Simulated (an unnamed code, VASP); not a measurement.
CeHf3O8 in VASP and in the unnamed code

```
Ce Hf O
1.0
     3.65204   -5.19707    0.00000
     3.65204    5.19707    0.00000
     0.00000    0.00000    3.68178
Ce Hf O
1 3 8
Direct
  0.50000 0.50000 0.00000
  0.00000 0.00000 0.00000
  0.00000 0.50000 0.50000
  0.50000 0.00000 0.50000
  0.87774 0.12226 0.50000
  0.88906 0.63135 0.00000
  0.36865 0.11094 0.00000
  0.36540 0.63460 0.50000
  0.63460 0.36540 0.50000
  0.63135 0.88906 0.00000
  0.11094 0.36865 0.00000
  0.12226 0.87774 0.50000
```

Alike in both runs: functional PBE; k mesh 4 × 4 × 4; occupations gaussian, width 0.1 eV; no spin polarisation.

The unnamed code relaxed the structure, and its values are those at the end. VASP's run is a single point on that final structure, the one shown.

```csv
,VASP,unnamed code
version,VASP 6.6.1,unnamed code
potentials or method,"VASP PAW PBE potentials, release 64 (Ce, Hf_pv, O)","scalar-relativistic, plane waves, PAW"
plane-wave cutoff (eV),520,420
valence electrons in the cell,90,138
```

|  | VASP | unnamed code | unnamed code less VASP |
| --- | --- | --- | --- |
| gap on the k mesh at the Fermi level (eV) | 1.55 | 1.54 | -0.002 |
| least direct gap on the mesh (eV) | 1.58 | 1.58 | -0.001 |
| pressure (GPa) | -2.5 | 0.0 | +2.46 |
| rms of the force components (eV/Å) | 0.050 | 0.003 | -0.0474 |

VASP's potentials hold 90 valence electrons a cell and the unnamed code's 138, so a difference there can come from the potentials and not from the codes.

The k mesh is coarse, so the values compare programs but aren't converged. Neither program's run includes spin-orbit coupling.

How long it took:

|  | VASP | unnamed code |
| --- | --- | --- |
| wall time | not given | 197 s |
| run on | 1 core | 1 thread |
| processor | AMD EPYC 9R14 (Zen 4) | Arm Neoverse V2 |
| launch command | `mpirun -np 1 vasp_std > vasp.out` | `dft run input.yaml --threads 1 --pin off --max-ram 2560MiB --backend cpu --events-out ev --progress --plain --runs-dir out` |

Each run was timed once on a shared host, so it is rough. The unnamed code's time covers its whole relaxation, of 8 steps. The unnamed code was a development build. These times show the scale of the cost.
